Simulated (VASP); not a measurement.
# Al5Co2Ni3 (P4/mmm) in VASP: single point with PBE

Aim: the single point of Al5Co2Ni3 with PBE.

All numbers are computed with VASP 6.6.1; they aren't measurements. Logs are shortened: lines on timing, memory, paths and dates and some standing lists are left out, and cuts for length are marked.

**1. The cell of the first run**

It takes space group P4/mmm (No. 123, tetragonal). The conventional cell has a = 2.872 Å, b = 2.872 Å, c = 14.462 Å, α = 90.00°, β = 90.00°, γ = 90.00°. Al (site symmetry 4mm) has 4 Co at 2.47 Å and 4 Ni at 2.50 Å and 6 Al at 2.84 to 2.92 Å within 3.3 Å. Within 3.3 Å of Al (site symmetry 4mm) lie 4 Co at 2.49 Å and 4 Ni at 2.50 Å and 6 Al at 2.84 to 2.93 Å. Al (site symmetry 4/mmm) has 8 Ni at 2.51 Å and 6 Al at 2.87 to 2.93 Å within 3.3 Å. Ni (site symmetry 4/mmm) has 8 Al at 2.50 Å and 2 Co at 2.87 Å and 4 Ni at 2.87 Å within 3.3 Å. Within 3.3 Å of Ni (site symmetry 4mm) lie 8 Al at 2.50 to 2.51 Å and 5 Ni at 2.87 to 2.93 Å and 1 Co at 2.90 Å. Co (site symmetry 4mm) has 8 Al at 2.47 to 2.49 Å and 2 Ni at 2.87 to 2.90 Å and 4 Co at 2.87 Å within 3.3 Å.

**2. Single point, PBE, collinear spin, ferromagnetic start**

The input, INCAR:

```
ALGO = Normal
EDIFF = 1E-7
ENCUT = 520
GGA = PE
ISIF = 2
ISMEAR = 0
ISPIN = 2
LASPH = True
LCHARG = True
LELF = True
LMAXMIX = 4
LORBIT = 11
LREAL = False
LVHAR = True
LWAVE = False
MAGMOM = 0 0 0 0 0 0 0 0 0.37 0.37
NBANDS = 46
NELM = 150
PREC = Accurate
SIGMA = 0.1
```

The input, KPOINTS:

```
k-points
0
Gamma
  6 6 2
```

The input, POSCAR:

```
Al5Co2Ni3
1.0
    2.8721829000      0.0000000000      0.0000000000
    0.0000000000      2.8721829000      0.0000000000
    0.0000000000      0.0000000000     14.4624256000
Al Ni Co
5 3 2
Direct
    0.0000000000      0.0000000000      0.8988910000
    0.0000000000      0.0000000000      0.1011090000
    0.0000000000      0.0000000000      0.2971870000
    0.0000000000      0.0000000000      0.5000000000
    0.0000000000      0.0000000000      0.7028130000
    0.5000000000      0.5000000000      0.0000000000
    0.5000000000      0.5000000000      0.3985630000
    0.5000000000      0.5000000000      0.6014370000
    0.5000000000      0.5000000000      0.1981470000
    0.5000000000      0.5000000000      0.8018530000
```

Potentials or basis: VASP PAW PBE potentials, release 64 (Al, Ni, Co).

On the command line:

```bash
$ cat potpaw_PBE.64/Al/POTCAR potpaw_PBE.64/Ni/POTCAR potpaw_PBE.64/Co/POTCAR > POTCAR
$ mpirun -np 1 vasp_std > vasp.out
```

OUTCAR:

```text
EDIFF = 1E-7
   ENCUT = 520
   GGA = PE
   ISIF = 2
   ISMEAR = 0
   ISPIN = 2
   LASPH = True
   LORBIT = 11
   LREAL = False
   NELM = 150
   PREC = Accurate

 ion  position               nearest neighbor table
   1  0.000  0.000  0.899-  10 2.47  10 2.47  10 2.47  10 2.47   6 2.50   6 2.50   6 2.50   6 2.50
                             5 2.84   2 2.92
   2  0.000  0.000  0.101-   9 2.47   9 2.47   9 2.47   9 2.47   6 2.50   6 2.50   6 2.50   6 2.50
                             3 2.84   1 2.92
   3  0.000  0.000  0.297-   9 2.49   9 2.49   9 2.49   9 2.49   7 2.50   7 2.50   7 2.50   7 2.50
                             2 2.84   4 2.93
   4  0.000  0.000  0.500-   7 2.51   8 2.51   7 2.51   8 2.51   7 2.51   8 2.51   7 2.51   8 2.51
                             3 2.93   5 2.93
   5  0.000  0.000  0.703-  10 2.49  10 2.49  10 2.49  10 2.49   8 2.50   8 2.50   8 2.50   8 2.50
                             1 2.84   4 2.93
   6  0.500  0.500  0.000-   1 2.50   2 2.50   1 2.50   2 2.50   1 2.50   2 2.50   1 2.50   2 2.50
                             9 2.87  10 2.87
   7  0.500  0.500  0.399-   3 2.50   3 2.50   3 2.50   3 2.50   4 2.51   4 2.51   4 2.51   4 2.51
                             9 2.90   8 2.93
   8  0.500  0.500  0.601-   5 2.50   5 2.50   5 2.50   5 2.50   4 2.51   4 2.51   4 2.51   4 2.51
                            10 2.90   7 2.93
   9  0.500  0.500  0.198-   2 2.47   2 2.47   2 2.47   2 2.47   3 2.49   3 2.49   3 2.49   3 2.49
                             6 2.87   7 2.90
  10  0.500  0.500  0.802-   1 2.47   1 2.47   1 2.47   1 2.47   5 2.49   5 2.49   5 2.49   5 2.49
                             6 2.87   8 2.90

  LATTYP: Found a simple tetragonal cell.
 ALAT       =     2.8721829000
 C/A-ratio  =     5.0353428398

  Lattice vectors:

 A1 = (   2.8721829000,   0.0000000000,   0.0000000000)
 A2 = (   0.0000000000,   2.8721829000,   0.0000000000)
 A3 = (   0.0000000000,   0.0000000000,  14.4624256000)

Analysis of symmetry for initial positions (statically):
=====================================================================
 Subroutine PRICEL returns:
 Original cell was already a primitive cell.

 Routine SETGRP: Setting up the symmetry group for a
 simple tetragonal supercell.

 Subroutine GETGRP returns: Found 16 space group operations
 (whereof 16 operations were pure point group operations)
 out of a pool of 16 trial point group operations.

The static configuration has the point symmetry D_4h.

Analysis of symmetry for dynamics (positions and initial velocities):
=====================================================================
 Subroutine PRICEL returns:
 Original cell was already a primitive cell.

 Routine SETGRP: Setting up the symmetry group for a
 simple tetragonal supercell.

 Subroutine GETGRP returns: Found 16 space group operations
 (whereof 16 operations were pure point group operations)
 out of a pool of 16 trial point group operations.

The dynamic configuration has the point symmetry D_4h.

Analysis of structural, dynamic, and magnetic symmetry:
=====================================================================
 Subroutine PRICEL returns:
 Original cell was already a primitive cell.

 Routine SETGRP: Setting up the symmetry group for a
 simple tetragonal supercell.

 Subroutine GETGRP returns: Found 16 space group operations
 (whereof 16 operations were pure point group operations)
 out of a pool of 16 trial point group operations.

The overall configuration has the point symmetry D_4h.

 Subroutine INISYM returns: Found 16 space group operations
 (whereof 16 operations are pure point group operations),
 and found     1 'primitive' translations

----------------------------------------------------------------------------------------

                                     Primitive cell

  volume of cell :     119.3068

  direct lattice vectors                    reciprocal lattice vectors
     2.872182900  0.000000000  0.000000000     0.348167242  0.000000000  0.000000000
     0.000000000  2.872182900  0.000000000     0.000000000  0.348167242  0.000000000
     0.000000000  0.000000000 14.462425600     0.000000000  0.000000000  0.069144695

  length of vectors
     2.872182900  2.872182900 14.462425600     0.348167242  0.348167242  0.069144695

  position of ions in fractional coordinates (direct lattice)
     0.000000000  0.000000000  0.898891000
     0.000000000  0.000000000  0.101109000
     0.000000000  0.000000000  0.297187000
     0.000000000  0.000000000  0.500000000
     0.000000000  0.000000000  0.702813000
     0.500000000  0.500000000  0.000000000
     0.500000000  0.500000000  0.398563000
     0.500000000  0.500000000  0.601437000
     0.500000000  0.500000000  0.198147000
     0.500000000  0.500000000  0.801853000

  ion indices of the primitive-cell ions
   primitive index   ion index
                 1           1
                 2           2
                 3           3
                 4           4
                 5           5
[... 23 lines left out ...]

  Shift w.r.t. Gamma in fractional coordinates (k-lattice)
     0.000000000  0.000000000  0.000000000

 Subroutine IBZKPT returns following result:
 ===========================================

 Found     20 irreducible k-points:

 Following reciprocal coordinates:
            Coordinates               Weight
  0.000000  0.000000  0.000000      1.000000
  0.166667  0.000000  0.000000      4.000000
  0.333333  0.000000  0.000000      4.000000
  0.500000  0.000000  0.000000      2.000000
  0.166667  0.166667  0.000000      4.000000
  0.333333  0.166667  0.000000      8.000000
[... 12 lines left out ...]
  0.500000  0.333333  0.500000      4.000000
  0.500000  0.500000  0.500000      1.000000
   k-points           NKPTS =     20   k-points in BZ     NKDIM =     20   number of bands    NBANDS=     46
   number of dos      NEDOS =    301   number of ions     NIONS =     10
   total plane-waves  NPLWV =  62208
   dimension x,y,z NGX =    24 NGY =   24 NGZ =  108
   dimension x,y,z NGXF=    48 NGYF=   48 NGZF=  216
   ions per type =               5   3   2
   NGX,Y,Z   is equivalent  to a cutoff of  13.89, 13.89, 12.41 a.u.
   NGXF,Y,Z  is equivalent  to a cutoff of  27.78, 27.78, 24.83 a.u.
 SYSTEM =  unknown system
   PREC   = accura    normal or accurate (medium, high low for compatibility)
   ISTART =      0    job   : 0-new  1-cont  2-samecut
   ICHARG =      2    charge: 1-file 2-atom 10-const
   ISPIN  =      2    spin polarized calculation?
   LNONCOLLINEAR =      F non collinear calculations
   LSORBIT =      F    spin-orbit coupling
   LASPH  =      T    aspherical Exc in radial PAW
   ENCUT  =  520.0 eV  38.22 Ry    6.18 a.u.   5.34  5.34 26.89*2*pi/ulx,y,z
   NELM   =    150;   NELMIN=  2; NELMDL= -5     # of ELM steps
   EDIFF  = 0.1E-06   stopping-criterion for ELM
   LREAL  =      F    real-space projection
   EDIFFG = 0.1E-05   stopping-criterion for IOM
   NSW    =      0    number of steps for IOM
   IBRION =     -1    ionic relax: 0-MD 1-quasi-New 2-CG
   NFREE  =      0    steps in history (QN), initial steepest desc. (CG)
   ISIF   =      2    stress and relaxation
   ISYM   =      2    0-nonsym 1-usesym 2-fastsym
   POTIM  = 0.5000    time-step for ionic-motion
   TEBEG  =    0.0;   TEEND  =   0.0 temperature during run
   PSTRESS=    0.0 pullay stress
   NELECT =      63.0000    total number of electrons
   NUPDOWN=      -1.0000    fix difference up-down
   EMIN   =  10.00;   EMAX   =-10.00  energy-range for DOS
   EFERMI =   0.00;   METHOD = LEGACY
   ISMEAR =     0;   SIGMA  =   0.10  broadening in eV -4-tet -1-fermi 0-gaus
   EFERMI_NEDOS =   21; number of points for ismear=-14 and -15
   IALGO  =     38    algorithm
   IMIX   =      4    mixing-type and parameters
     AMIX     =   0.40;   BMIX     =  1.00
     AMIX_MAG =   1.60;   BMIX_MAG =  1.00
  volume/ion in A,a.u.               =      11.93        80.51
  Fermi-wavevector in a.u.,A,eV,Ry     =   1.323224  2.500530 23.822723  1.750921
  Thomas-Fermi vector in A             =   2.452847
   LORBIT       =     11    0 simple, 1 ext, 2 COOP (PROOUT), +10 PAW based schemes
   GGA     = PE    functional components
   LHFCALC =     F    Hartree Fock is set to
   AEXX    =    0.0000 exact exchange contribution
   IVDW    =     0    specifies the selected vdW correction
   LEPSILON=     F    determine dielectric tensor
   LRPA    =     F    only Hartree local field effects (RPA)
 spin polarized calculation
 Gauss-broadening in eV      SIGMA  =   0.10
  energy-cutoff  :      520.00
  volume of cell :      119.31
 maximum number of plane-waves:      3255
 NGX is ok and might be reduce to    24
   NGX = 11   NGY = 11   NGZ = 53

 number of electron      63.0000008 magnetization       0.0003107

 Free energy of the ion-electron system (eV)
  ---------------------------------------------------
  ext. energy  EPLUGINS =         0.00000000
  ---------------------------------------------------
  free energy    TOTEN  =       -55.46733739 eV

  energy without entropy =      -55.43067871  energy(sigma->0) =      -55.44900805

 E-fermi :  10.1683     XC(G=0): -12.0814

 val. band max:       10.1370129407   @ k =   0.5000   0.0000   0.5000
 cond. band min:      10.1692688245   @ k =   0.5000   0.0000   0.0000
 fundamental gap:      0.0322558838
 Fermi energy:        10.1682638149

 spin component 1

 k-point     1 :       0.0000    0.0000    0.0000
  band No.  band energies     occupation
      1      -0.9394      1.00000
      2      -0.2559      1.00000
      3      -0.1679      1.00000
      4       1.8711      1.00000
      5       1.8724      1.00000
      6       4.8512      1.00000
[... 909 lines left out ...]
     42      12.9155      0.00000
     43      13.1375      0.00000
 Fermi energy:        10.1682638149

 spin component 2

 k-point     1 :       0.0000    0.0000    0.0000
  band No.  band energies     occupation
      1      -0.9394      1.00000
      2      -0.2558      1.00000
      3      -0.1678      1.00000
      4       1.8712      1.00000
      5       1.8725      1.00000
      6       4.8513      1.00000
[... 909 lines left out ...]
     42      12.9155      0.00000
     43      13.1375      0.00000
 [bands above 43 left out]

------------------------ aborting loop because EDIFF is reached ----------------------------------------

  FORCE on cell =-STRESS in cart. coord.  units (eV):
  Direction    XX          YY          ZZ          XY          YZ          ZX
  --------------------------------------------------------------------------------------
  -------------------------------------------------------------------------------------
  Total       -0.6793333     -0.6793333      1.0920312      0.0000000      0.0000000     -0.0000000
  in kB       -9.1228001     -9.1228001     14.6649401      0.0000000      0.0000000     -0.0000000
  external PRESSURE =      -1.1935534 kB  Pullay stress =       0.0000000 kB

 VOLUME and BASIS-vectors are now :
 -----------------------------------------------------------------------------
  energy-cutoff  :      520.00
  volume of cell :      119.31
      direct lattice vectors                 reciprocal lattice vectors
     2.872182900  0.000000000  0.000000000     0.348167242  0.000000000  0.000000000
     0.000000000  2.872182900  0.000000000     0.000000000  0.348167242  0.000000000
     0.000000000  0.000000000 14.462425600     0.000000000  0.000000000  0.069144695

 POSITION                                       TOTAL-FORCE (eV/Angst)
 -----------------------------------------------------------------------------------
      0.00000      0.00000     13.00014         0.000000      0.000000      0.008734
      0.00000      0.00000      1.46228         0.000000      0.000000     -0.008734
      0.00000      0.00000      4.29804         0.000000      0.000000     -0.033151
      0.00000      0.00000      7.23121         0.000000      0.000000      0.000000
      0.00000      0.00000     10.16438         0.000000      0.000000      0.033151
      1.43609      1.43609      0.00000         0.000000      0.000000      0.000000
      1.43609      1.43609      5.76419         0.000000      0.000000     -0.003493
      1.43609      1.43609      8.69824         0.000000      0.000000      0.003493
      1.43609      1.43609      2.86569         0.000000     -0.000000      0.031365
      1.43609      1.43609     11.59674        -0.000000     -0.000000     -0.031365
 -----------------------------------------------------------------------------------
    total drift:                                0.000000     -0.000000      0.000000

  FREE ENERGIE OF THE ION-ELECTRON SYSTEM (eV)
  ---------------------------------------------------
  free  energy   TOTEN  =       -55.4673373934 eV

  energy  without entropy=      -55.4306787145  energy(sigma->0) =      -55.44900805

 total charge

# of ion       s       p       d       tot
------------------------------------------
    1        0.390   0.418   0.000   0.807
    2        0.390   0.418   0.000   0.807
    3        0.388   0.414   0.000   0.802
    4        0.383   0.408   0.000   0.792
    5        0.388   0.414   0.000   0.802
    6        0.475   0.510   8.462   9.446
    7        0.474   0.504   8.466   9.443
    8        0.474   0.504   8.466   9.443
    9        0.432   0.492   7.510   8.434
   10        0.432   0.492   7.510   8.434
--------------------------------------------------
tot          4.224   4.574  40.413  49.212

 magnetization (x)

# of ion       s       p       d       tot
------------------------------------------
    1        0.000  -0.000   0.000  -0.000
    2        0.000  -0.000   0.000  -0.000
    3        0.000   0.000   0.000   0.000
    4        0.000   0.000   0.000   0.000
    5        0.000   0.000   0.000   0.000
    6       -0.000  -0.000   0.000  -0.000
    7        0.000   0.000   0.000   0.000
    8        0.000   0.000   0.000   0.000
    9       -0.000   0.000  -0.000  -0.000
   10       -0.000   0.000  -0.000  -0.000
--------------------------------------------------
tot          0.000   0.000  -0.001  -0.001
```

Wall time 5.3 min (1 thread of Intel Xeon Platinum 8259CL at 2.50GHz (Skylake/Cascade Lake), shared host); peak memory 0.38 GiB.

Results:

```yaml
Free_energy: -55.4673 eV
Pressure: -0.1 GPa
Largest_force: 0.033 eV/Å
Net_moment: 0.00 μB per cell
Valence_electrons_inside_the_program's_atomic_spheres: Al 0.81, 0.80, 0.79 (each value once); Ni 9.45, 9.44 (each value once); Co 8.43
```

Forces on the atoms (eV/Å):
```
Al   0.000  0.000  0.009
Al   0.000  0.000 -0.009
Al   0.000  0.000 -0.033
Al   0.000  0.000  0.000
Al   0.000  0.000  0.033
Ni   0.000  0.000  0.000
Ni   0.000  0.000 -0.003
Ni   0.000  0.000  0.003
Co   0.000  0.000  0.031
Co   0.000  0.000 -0.031
```

Caveat: the k points lie up to 0.36 Å⁻¹ apart.
